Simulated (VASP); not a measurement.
# CdSe (F-43m) in VASP: single point with PBE

Aim: the single point of CdSe with PBE.

All numbers are computed with VASP 6.6.1; they aren't measurements. Logs are shortened: lines on timing, memory, paths and dates and some standing lists are left out, and cuts for length are marked.

**1. The cell of the first run**

The structure is cubic, space group F-43m (No. 216). Conventional cell: a = 6.197 Å, b = 6.197 Å, c = 6.197 Å, α = 90.00°, β = 90.00°, γ = 90.00°. Within 3.5 Å of Cd (site symmetry -43m) lie 4 Se at 2.68 Å. Se (site symmetry -43m) has 4 Cd at 2.68 Å within 3.5 Å.

**2. Single point, PBE**

INCAR

```
SYSTEM = CdSe
  ALGO = Normal
  EDIFF = 1E-6
  ENCUT = 500
  GGA = PE
  GGA_COMPAT = .FALSE.
  ISIF = 2
  ISMEAR = 0
  LASPH = .TRUE.
  LCHARG = .TRUE.
  LELF = .TRUE.
  LREAL = .FALSE.
  LVHAR = .TRUE.
  LWAVE = .FALSE.
  NBANDS = 16
  NELM = 120
  PREC = Accurate
  SIGMA = 0.02
```

KPOINTS

```
k-points
0
G
  10 10 10
  0 0 0
```

POSCAR

```
CdSe
1.0
    0.0000000000      3.0984842781      3.0984842781
    3.0984842781      0.0000000000      3.0984842781
    3.0984842781      3.0984842781      0.0000000000
Cd Se
1 1
Direct
    0.0000000000      0.0000000000      0.0000000000
    0.2500000000      0.2500000000      0.2500000000
```

Potentials or basis: VASP PAW PBE potentials, release 64 (Cd, Se).

Launch:

```
$ cat potpaw_PBE.64/Cd/POTCAR potpaw_PBE.64/Se/POTCAR > POTCAR
$ mpirun -np 1 vasp_std > vasp.out
```

OUTCAR:

```text
SYSTEM = CdSe
   EDIFF = 1E-6
   ENCUT = 500
   GGA = PE
   ISIF = 2
   ISMEAR = 0
   LASPH = .TRUE.
   LREAL = .FALSE.
   NELM = 120
   PREC = Accurate

 ion  position               nearest neighbor table
   1  0.000  0.000  0.000-   2 2.68   2 2.68   2 2.68   2 2.68
   2  0.250  0.250  0.250-   1 2.68   1 2.68   1 2.68   1 2.68

  LATTYP: Found a face centered cubic cell.
 ALAT       =     6.1969685562

  Lattice vectors:

 A1 = (   0.0000000000,   3.0984842781,   3.0984842781)
 A2 = (   3.0984842781,   0.0000000000,   3.0984842781)
 A3 = (   3.0984842781,   3.0984842781,   0.0000000000)

Analysis of symmetry for initial positions (statically):
=====================================================================
 Subroutine PRICEL returns:
 Original cell was already a primitive cell.

 Routine SETGRP: Setting up the symmetry group for a
 face centered cubic supercell.

 Subroutine GETGRP returns: Found 24 space group operations
 (whereof 24 operations were pure point group operations)
 out of a pool of 48 trial point group operations.

The static configuration has the point symmetry T_d .

Analysis of symmetry for dynamics (positions and initial velocities):
=====================================================================
 Subroutine PRICEL returns:
 Original cell was already a primitive cell.

 Routine SETGRP: Setting up the symmetry group for a
 face centered cubic supercell.

 Subroutine GETGRP returns: Found 24 space group operations
 (whereof 24 operations were pure point group operations)
 out of a pool of 48 trial point group operations.

The dynamic configuration has the point symmetry T_d .

 Subroutine INISYM returns: Found 24 space group operations
 (whereof 24 operations are pure point group operations),
 and found     1 'primitive' translations

----------------------------------------------------------------------------------------

                                     Primitive cell

  volume of cell :      59.4946

  direct lattice vectors                    reciprocal lattice vectors
     0.000000000  3.098484278  3.098484278    -0.161369223  0.161369223  0.161369223
     3.098484278  0.000000000  3.098484278     0.161369223 -0.161369223  0.161369223
     3.098484278  3.098484278  0.000000000     0.161369223  0.161369223 -0.161369223

  length of vectors
     4.381918489  4.381918489  4.381918489     0.279499693  0.279499693  0.279499693

  position of ions in fractional coordinates (direct lattice)
     0.000000000  0.000000000  0.000000000
     0.250000000  0.250000000  0.250000000

[... 77 lines left out ...]
   LREAL  =      F    real-space projection
   EDIFFG = 0.1E-04   stopping-criterion for IOM
   NSW    =      0    number of steps for IOM
   IBRION =     -1    ionic relax: 0-MD 1-quasi-New 2-CG
   NFREE  =      0    steps in history (QN), initial steepest desc. (CG)
   ISIF   =      2    stress and relaxation
   ISYM   =      2    0-nonsym 1-usesym 2-fastsym
   POTIM  = 0.5000    time-step for ionic-motion
   TEBEG  =    0.0;   TEEND  =   0.0 temperature during run
   PSTRESS=    0.0 pullay stress
   NELECT =      18.0000    total number of electrons
   NUPDOWN=      -1.0000    fix difference up-down
   EMIN   =  10.00;   EMAX   =-10.00  energy-range for DOS
   EFERMI =   0.00;   METHOD = LEGACY
   ISMEAR =     0;   SIGMA  =   0.02  broadening in eV -4-tet -1-fermi 0-gaus
   EFERMI_NEDOS =   21; number of points for ismear=-14 and -15
   IALGO  =     38    algorithm
   IMIX   =      4    mixing-type and parameters
     AMIX     =   0.40;   BMIX     =  1.00
     AMIX_MAG =   1.60;   BMIX_MAG =  1.00
  volume/ion in A,a.u.               =      29.75       200.74
  Fermi-wavevector in a.u.,A,eV,Ry     =   1.099022  2.076850 16.433787  1.207849
  Thomas-Fermi vector in A             =   2.235409
   LORBIT       =      0    0 simple, 1 ext, 2 COOP (PROOUT), +10 PAW based schemes
   GGA     = PE    functional components
   LHFCALC =     F    Hartree Fock is set to
   AEXX    =    0.0000 exact exchange contribution
   IVDW    =     0    specifies the selected vdW correction
   LEPSILON=     F    determine dielectric tensor
   LRPA    =     F    only Hartree local field effects (RPA)
 non-spin polarized calculation
 Gauss-broadening in eV      SIGMA  =   0.02
  energy-cutoff  :      500.00
  volume of cell :       59.49
 maximum number of plane-waves:      1524
   NGX = 15   NGY = 15   NGZ = 15

 number of electron      18.0000007 magnetization

 Free energy of the ion-electron system (eV)
  ---------------------------------------------------
  ext. energy  EPLUGINS =         0.00000000
  ---------------------------------------------------
  free energy    TOTEN  =        -5.49991866 eV

  energy without entropy =       -5.49991866  energy(sigma->0) =       -5.49991866

 E-fermi :   0.6245     XC(G=0):  -8.6337

 val. band max:        0.5119763100   @ k =   0.0000   0.0000   0.0000
 cond. band min:       1.0046743776   @ k =   0.0000   0.0000   0.0000
 fundamental gap:      0.4926980675
 Fermi energy:         0.6244859631

 k-point     1 :       0.0000    0.0000    0.0000
  band No.  band energies     occupation
      1     -11.7833      2.00000
      2      -7.2490      2.00000
      3      -7.2490      2.00000
      4      -7.2490      2.00000
      5      -6.9317      2.00000
      6      -6.9317      2.00000
[... 433 lines left out ...]
      3      -7.0837      2.00000
      4      -7.0378      2.00000
      5      -6.8941      2.00000
      6      -6.7798      2.00000
[... 8 lines left out ...]
     15      12.5863      0.00000
     16      13.8658      0.00000

 [... further k-points ...]

------------------------ aborting loop because EDIFF is reached ----------------------------------------

  FORCE on cell =-STRESS in cart. coord.  units (eV):
  Direction    XX          YY          ZZ          XY          YZ          ZX
  --------------------------------------------------------------------------------------
  -------------------------------------------------------------------------------------
  Total        0.0824236      0.0824236      0.0824236      0.0000000      0.0000000      0.0000000
  in kB        2.2196482      2.2196482      2.2196482      0.0000000      0.0000000      0.0000000
  external PRESSURE =       2.2196482 kB  Pullay stress =       0.0000000 kB

 VOLUME and BASIS-vectors are now :
 -----------------------------------------------------------------------------
  energy-cutoff  :      500.00
  volume of cell :       59.49
      direct lattice vectors                 reciprocal lattice vectors
     0.000000000  3.098484278  3.098484278    -0.161369223  0.161369223  0.161369223
     3.098484278  0.000000000  3.098484278     0.161369223 -0.161369223  0.161369223
     3.098484278  3.098484278  0.000000000     0.161369223  0.161369223 -0.161369223

 POSITION                                       TOTAL-FORCE (eV/Angst)
 -----------------------------------------------------------------------------------
      0.00000      0.00000      0.00000         0.000000     -0.000000      0.000000
      1.54924      1.54924      1.54924        -0.000000      0.000000     -0.000000
 -----------------------------------------------------------------------------------
    total drift:                                0.000000      0.000000      0.000000

  FREE ENERGIE OF THE ION-ELECTRON SYSTEM (eV)
  ---------------------------------------------------
  free  energy   TOTEN  =        -5.4999186552 eV

  energy  without entropy=       -5.4999186552  energy(sigma->0) =       -5.49991866
```

OSZICAR:

```text
N       E                     dE             d eps       ncg     rms          rms(c)
DAV:   1     0.103678106733E+03    0.10368E+03   -0.84932E+03  1520   0.967E+02
DAV:   2    -0.190581238156E+01   -0.10558E+03   -0.10027E+03  1792   0.243E+02
DAV:   3    -0.586740664509E+01   -0.39616E+01   -0.39540E+01  1792   0.489E+01
DAV:   4    -0.588403593238E+01   -0.16629E-01   -0.16629E-01  1944   0.317E+00
DAV:   5    -0.588414326746E+01   -0.10734E-03   -0.10733E-03  1824   0.222E-01    0.553E+00
DAV:   6    -0.551924956292E+01    0.36489E+00   -0.55830E-01  2224   0.852E+00    0.447E+00
DAV:   7    -0.549867438474E+01    0.20575E-01   -0.13546E-01  1760   0.243E+00    0.197E+00
DAV:   8    -0.549957489963E+01   -0.90051E-03   -0.12140E-02  1752   0.131E+00    0.240E-01
DAV:   9    -0.549979770110E+01   -0.22280E-03   -0.13400E-03  1848   0.447E-01    0.489E-02
DAV:  10    -0.549986707980E+01   -0.69379E-04   -0.14786E-04  1896   0.147E-01    0.444E-02
DAV:  11    -0.549991888720E+01   -0.51807E-04   -0.84330E-05  1808   0.571E-02    0.174E-02
DAV:  12    -0.549991865525E+01    0.23195E-06   -0.13899E-06  1696   0.125E-02
   1 F= -.54999187E+01 E0= -.54999187E+01  d E =-.610720E-18
```

Wall time 22 s (1 thread of Intel Xeon 8481C, shared host); peak memory 0.2 GiB.

What came out:

```yaml
Free_energy: -5.4999 eV
Pressure: 0.2 GPa
Band_gap_on_the_k_mesh: 0.49 eV
```

Caveat: semilocal functionals underestimate gaps, and a narrow one can read as zero.
